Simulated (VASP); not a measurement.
# V4Bi4O15 (a cell with a defect) in VASP: notebook, part 2 of 2

VASP 6.6.1. Earlier steps stand in the parts before.

## (3) Single point, PBE

The input, INCAR:

```
SYSTEM = V4Bi4O15
ALGO = Normal ; EDIFF = 1E-6
ENCUT = 520 ; GGA = PE
ISIF = 2 ; ISMEAR = 0
LASPH = .TRUE. ; LCHARG = .FALSE.
LREAL = Auto ; LWAVE = .FALSE.
NBANDS = 118 ; NELECT = 200.0
NELM = 100 ; PREC = Accurate
SIGMA = 0.02
```

The input, KPOINTS:

```
Automatic mesh
0
Gamma
  2 2 2
  0.5 0.5 0.5
```

The input, POSCAR:

```
V4Bi4O15
1.0
   -2.5834678445     -2.5834678445      5.8874966706
   -2.5834678445     -2.5834678445     -5.8874966706
    5.1669356890     -5.1669356890      0.0000000000
V Bi O
4 4 15
Direct
    0.0351923443      0.0166792128      0.4217986503
    0.4900406047      0.4989372552      0.0018375495
    0.4868691952      0.0050815766      0.7407154318
   -0.0052757275      0.4776775817      0.2867281672
   -0.0232879034      0.0042514752     -0.0556234908
    0.4720130470      0.4846061752      0.5145544981
    0.4980205231     -0.0116684275      0.2515177425
   -0.0056450334      0.5242795126      0.7938075383
    1.3152116569      0.1309650424      0.4430490600
    0.4388755635      0.6210983417      0.1875956192
    0.2224464420      0.8685110112      0.8380354935
    0.7347025911      0.3700326608      0.3437013942
    0.5981979661      0.2788410127      0.7105122303
    0.0942997886      0.7554386762      0.3166006117
    0.8589857455     -0.0198347939      0.2423458652
    0.3320323998      0.4893308327      0.8067480903
    0.6448151399      0.9767283637      0.9075625830
    0.1001124444      0.3431926668      0.4449338328
    0.9087107540      0.9107397997      0.6135266995
    0.4034870575      0.2425893020      0.0658224759
    0.4980550392      0.8697705785      0.5441355707
   -0.0006079343      0.3948557288      0.0626213523
    0.7781791378      0.6433274267      0.9483434273
```

Potentials or basis: VASP PAW PBE potentials, release 64 (V_sv, Bi_d, O).

Started as:

```sh
cat potpaw_PBE.64/V_sv/POTCAR potpaw_PBE.64/Bi_d/POTCAR potpaw_PBE.64/O/POTCAR > POTCAR
mpirun -np 1 vasp_std > vasp.out
```

OUTCAR:

```text
SYSTEM = V4Bi4O15
   EDIFF = 1E-6
   ENCUT = 520
   GGA = PE
   ISIF = 2
   ISMEAR = 0
   LASPH = .TRUE.
   LREAL = Auto
   NELECT = 200.0
   NELM = 100
   PREC = Accurate

 ion  position               nearest neighbor table
   1  0.035  0.017  0.422-  19 1.64  15 1.73   9 1.75  18 2.11  14 2.17   6 3.38
   2  0.490  0.499  0.002-  20 1.67  10 1.72  16 1.78  23 1.83
   3  0.487  0.005  0.741-  17 1.71  13 1.72  21 1.74  11 1.79
   4  0.995  0.478  0.287-  12 1.67  22 1.74  14 1.75  18 1.83
   5  0.977  0.004  0.944-  17 2.24  23 2.26  15 2.31  11 2.41  19 2.49  22 2.78  20 2.81   8 3.56
                             8 3.72
   6  0.472  0.485  0.515-   9 2.26  16 2.35  18 2.37  13 2.44  21 2.60  12 2.60  10 2.62   1 3.38
                             7 3.92
   7  0.498  0.988  0.252-  21 2.29   9 2.38  10 2.44  12 2.51  15 2.53  20 2.53  14 2.58  17 2.73
                             6 3.92
   8  0.994  0.524  0.794-  22 2.17  11 2.22  23 2.30  16 2.46  13 2.58   5 3.56   5 3.72
   9  0.315  0.131  0.443-   1 1.75   6 2.26   7 2.38
  10  0.439  0.621  0.188-   2 1.72   7 2.44   6 2.62
  11  0.222  0.869  0.838-   3 1.79   8 2.22   5 2.41
  12  0.735  0.370  0.344-   4 1.67   7 2.51   6 2.60
  13  0.598  0.279  0.711-   3 1.72   6 2.44   8 2.58
  14  0.094  0.755  0.317-   4 1.75   1 2.17   7 2.58
  15  0.859  0.980  0.242-   1 1.73   5 2.31   7 2.53
  16  0.332  0.489  0.807-   2 1.78   6 2.35   8 2.46
  17  0.645  0.977  0.908-   3 1.71   5 2.24   7 2.73
  18  0.100  0.343  0.445-   4 1.83   1 2.11   6 2.37
  19  0.909  0.911  0.614-   1 1.64   5 2.49
  20  0.403  0.243  0.066-   2 1.67   7 2.53   5 2.81
  21  0.498  0.870  0.544-   3 1.74   7 2.29   6 2.60
  22  0.999  0.395  0.063-   4 1.74   8 2.17   5 2.78
  23  0.778  0.643  0.948-   2 1.83   5 2.26   8 2.30

  LATTYP: Found a base centered orthorhombic cell.
 ALAT       =     7.3071505273
 B/A-ratio  =     1.6114343474
 C/A-ratio  =     1.0000000000

  Lattice vectors:

 A1 = (  -2.5834678445,  -2.5834678445,   5.8874966706)
 A2 = (  -2.5834678445,  -2.5834678445,  -5.8874966706)
[... 173 lines left out ...]
   LORBIT       =      0    0 simple, 1 ext, 2 COOP (PROOUT), +10 PAW based schemes
   GGA     = PE    functional components
   LHFCALC =     F    Hartree Fock is set to
   AEXX    =    0.0000 exact exchange contribution
   IVDW    =     0    specifies the selected vdW correction
   LEPSILON=     F    determine dielectric tensor
   LRPA    =     F    only Hartree local field effects (RPA)
 non-spin polarized calculation
 Gauss-broadening in eV      SIGMA  =   0.02
  energy-cutoff  :      520.00
  volume of cell :      314.36
 maximum number of plane-waves:      8480
 NGX is ok and might be reduce to    54

 number of electron     199.9999991 magnetization

 Free energy of the ion-electron system (eV)
  ---------------------------------------------------
  ext. energy  EPLUGINS =         0.00000000
  ---------------------------------------------------
  free energy    TOTEN  =      -181.42542171 eV

  energy without entropy =     -181.42542171  energy(sigma->0) =     -181.42542171

 E-fermi :   4.1373     XC(G=0): -10.4312

 val. band max:        3.9773463533   @ k =   0.2500   0.2500   0.2500
 cond. band min:       6.1502906222   @ k =  -0.2500  -0.2500   0.2500
 fundamental gap:      2.1729442689
 Fermi energy:         4.1373076139

 k-point     1 :       0.2500    0.2500    0.2500
  band No.  band energies     occupation
      1     -60.4561      2.00000
      2     -60.2841      2.00000
      3     -60.0347      2.00000
      4     -60.0010      2.00000
      5     -34.4529      2.00000
      6     -34.3622      2.00000
[... 449 lines left out ...]
    111       7.7863      0.00000
    112       7.9335      0.00000
 [bands above 112 left out]

------------------------ aborting loop because EDIFF is reached ----------------------------------------

  FORCE on cell =-STRESS in cart. coord.  units (eV):
  Direction    XX          YY          ZZ          XY          YZ          ZX
  --------------------------------------------------------------------------------------
  -------------------------------------------------------------------------------------
  Total      -18.6685291    -16.8024124    -16.3497117     -1.7361296     -4.5228452     -1.0257386
  in kB      -95.1467375    -85.6358161    -83.3285642     -8.8484245    -23.0513052     -5.2278183
  external PRESSURE =     -88.0370393 kB  Pullay stress =       0.0000000 kB

 VOLUME and BASIS-vectors are now :
 -----------------------------------------------------------------------------
  energy-cutoff  :      520.00
  volume of cell :      314.36
      direct lattice vectors                 reciprocal lattice vectors
    -2.583467844 -2.583467844  5.887496671    -0.096769155 -0.096769155  0.084925738
    -2.583467844 -2.583467844 -5.887496671    -0.096769155 -0.096769155 -0.084925738
     5.166935689 -5.166935689  0.000000000     0.096769155 -0.096769155  0.000000000

 POSITION                                       TOTAL-FORCE (eV/Angst)
 -----------------------------------------------------------------------------------
      2.04540     -2.31341      0.10900        -0.193171      0.020265      0.031670
     -2.54550     -2.56449     -0.05238        -0.145381      0.012391     -0.018436
      2.55629     -5.09817      2.83652         0.030369      0.042394     -0.055987
     -2.32240     -5.28541      3.04411        -0.057195     -0.064886      0.093704
      2.34524     -7.41382      5.72536        -0.031867     -0.025346     -0.010562
      0.18728     -5.13007     -0.07414        -0.029829     -0.014187     -0.001588
[... 15 lines left out ...]
     -3.27843     -3.92555      3.55921        -0.043677      0.082918      0.044483
      1.22761     -8.57245      0.79394        -0.035601     -0.030825      0.034824
 -----------------------------------------------------------------------------------
    total drift:                               -0.013738     -0.009471      0.007045

  FREE ENERGIE OF THE ION-ELECTRON SYSTEM (eV)
  ---------------------------------------------------
  free  energy   TOTEN  =      -181.4254217063 eV

  energy  without entropy=     -181.4254217063  energy(sigma->0) =     -181.42542171
```

Run time: 8.8 min. Hardware: 1 thread of Intel Xeon Platinum 8259CL at 2.50GHz (Skylake/Cascade Lake), shared host; peak memory 0.43 GiB.

What came out:

```
Free energy   : -181.4254 eV
Largest force : 0.284 eV/Å
```

Forces in eV/Å, atoms in the order of the input:
```
V   -0.193  0.020  0.032
V   -0.145  0.012 -0.018
V    0.030  0.042 -0.056
V   -0.057 -0.065  0.094
Bi  -0.032 -0.025 -0.011
Bi  -0.030 -0.014 -0.002
Bi  -0.016  0.026 -0.002
Bi  -0.027  0.055  0.030
O   -0.036 -0.076  0.071
O    0.080 -0.112 -0.092
O    0.064  0.005 -0.038
O    0.150  0.074 -0.120
O   -0.101 -0.076 -0.079
O   -0.067 -0.084 -0.081
O   -0.004  0.113 -0.075
O   -0.018  0.072 -0.050
O    0.049 -0.094  0.086
O    0.040 -0.027  0.046
O    0.276 -0.062 -0.019
O    0.156  0.069  0.127
O   -0.041  0.095  0.079
O   -0.044  0.083  0.044
O   -0.036 -0.031  0.035
```

Levels at points of the mesh, in eV from the Fermi level:
```
           k point  band 98  band 99  band 100  band 101  band 102  band 103
(0.25, 0.25, 0.25)    -0.56    -0.43     -0.16      2.06      2.23      2.45
```

Caveat: the cell carries a net charge on a neutralising background, which shifts energy and pressure; the cell is charged against a uniform background, so pressure and absolute levels hang on convention; spin-orbit coupling is left out, which moves the levels of the heavy elements.
